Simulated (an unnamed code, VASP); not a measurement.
# SnTe: VASP beside the unnamed code

The input INCAR:

```
SYSTEM = SnTe
ALGO     = Normal         ! electronic algorithm
EDIFF    = 1E-6           ! SCF threshold, eV
ENCUT    = 500            ! plane-wave cutoff, eV
GGA      = PE             ! functional
GGA_COMPAT= .FALSE.      
ISIF     = 2              ! what is computed and relaxed
ISMEAR   = -1             ! smearing method
LASPH    = .TRUE.         ! aspherical terms in the spheres
LCHARG   = .FALSE.        ! write CHGCAR
LREAL    = .FALSE.        ! projectors in reciprocal space
LWAVE    = .FALSE.        ! write WAVECAR
NBANDS   = 28             ! bands
NELM     = 120            ! most SCF steps
PREC     = Accurate       ! precision mode
SIGMA    = 0.05           ! smearing width, eV
```

The input KPOINTS:

```
k-points
0
G
  9 9 5
  0 0 0
```

POSCAR

```
SnTe
1.0
    5.2190832400      0.0000000000      0.0000000000
   -2.6095416200      4.5198586703      0.0000000000
    0.0000000000      0.0000000000      6.2361860427
Sn Te
2 2
Direct
    0.3333333333      0.6666666667     -0.0614774926
    0.6666666667      0.3333333333      0.4385225074
    0.3333333333      0.6666666667      0.4374774926
    0.6666666667      0.3333333333      0.9374774926
```

Input for the unnamed code:

```yaml
crystal:
  lattice:
    - [5.21908324, 0.0, 0.0]
    - [-2.60954162, 4.5198586703, 0.0]
    - [0.0, 0.0, 6.2361860427]
  atoms:
    - { symbol: Sn, position: [0.3333333333, 0.6666666667, -0.0614774926] }
    - { symbol: Sn, position: [0.6666666667, 0.3333333333, 0.4385225074] }
    - { symbol: Te, position: [0.3333333333, 0.6666666667, 0.4374774926] }
    - { symbol: Te, position: [0.6666666667, 0.3333333333, 0.9374774926] }
kpoints:
  mp_grid: { grid: [9, 9, 5] }
scf:
  occupations: { method: fermi_dirac, width: 0.05 }
hamiltonian:
  xc: pbe
  pseudopotentials: { kind: all_electron, lapw: { basis_error: 0.001 } }
output:
  forces: true
  stress: true
  eigenvalues: true
  populations: true
```

Change from the starting cell: volume scaled by 0.88, LAPW.

Alike in both runs: task single point; functional PBE; k mesh 9 × 9 × 5; occupations fermi-dirac, width 0.05 eV; no spin polarisation.

|  | VASP | unnamed code |
| --- | --- | --- |
| version | VASP 6.6.1 | unnamed code |
| potentials or method | VASP PAW PBE potentials, release 64 (Sn_d, Te), cutoff 500 eV | all-electron LAPW, scalar-relativistic |

```tsv
	VASP	unnamed code	unnamed code less VASP
pressure (GPa)	4.5	4.5	+0.01
```

The unnamed code ran all-electron here, and VASP with PAW potentials.

Neither program's run includes spin-orbit coupling.

Cost of the runs:

|  | VASP | unnamed code |
| --- | --- | --- |
| wall time | not given | 55 s |
| run on | 1 core | 1 thread |
| processor | Intel Xeon 8259CL | Intel Xeon Platinum 8488C (Sapphire Rapids) |
| launch command | `mpirun -np 1 vasp_std > vasp.out` | `dft run input.yaml --threads 1 --pin off --max-ram 3072MiB --backend cpu --events-out ev --progress --plain --runs-dir out` |

Each run was timed once on a host shared with other jobs, which can slow it. A run may also have computed things that aren't shown. The unnamed code was a development build. These times show the scale of the cost.
